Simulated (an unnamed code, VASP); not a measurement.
Two plane-wave programs on KTaO3

```
K Ta O
1.0
     3.99013    0.00000    0.00000
     0.00000    3.99013    0.00000
     0.00000    0.00000    4.03003
K Ta O
1 1 3
Cartesian
  0.0000 0.0000 0.0000
  1.9951 1.9951 2.0150
  1.9951 1.9951 0.0000
  1.9951 0.0000 2.0150
  0.0000 1.9951 2.0150
```

Change from the starting cell: uniaxial_z strain +1.0%.

Alike in both runs: task single point; functional HSE06; k mesh 4 × 4 × 4; no spin polarisation.

|  | VASP | unnamed code |
| --- | --- | --- |
| version | VASP 6.6.1 | unnamed code |
| potentials or method | VASP PAW PBE potentials, release 64 (K_sv, Ta_pv, O) | plane waves, PAW |
| plane-wave cutoff (eV) | 520 | 420 |
| occupations | gaussian, width 0.01 eV | fixed |
| valence electrons in the cell | 38 | 40 |

|  | VASP | unnamed code | unnamed code less VASP |
| --- | --- | --- | --- |
| gap on the k mesh at the Fermi level (eV) | 3.44 | 3.53 | +0.085 |
| pressure (GPa) | -2.3 | -2.6 | -0.30 |
| traceless stress, the component that is largest in VASP (GPa) | -2.39 | -2.37 | +0.019 |

VASP's potentials hold 38 valence electrons a cell and the unnamed code's 40, so a difference there can come from the potentials and not from the codes. The unnamed code's warnings: stress exchange threshold loose, stress scf threshold loose.

Neither program's run includes spin-orbit coupling.

Cost of the runs:

- unnamed code: 14 s of wall time on 1 NVIDIA H100 GPU, with 2 threads of an AMD EPYC 7R13 (Zen 3).

Each time is that of a single run on a host shared with other jobs, which can slow it. A time includes anything else that the run computed. The unnamed code was a development build. These times show the scale of the cost.
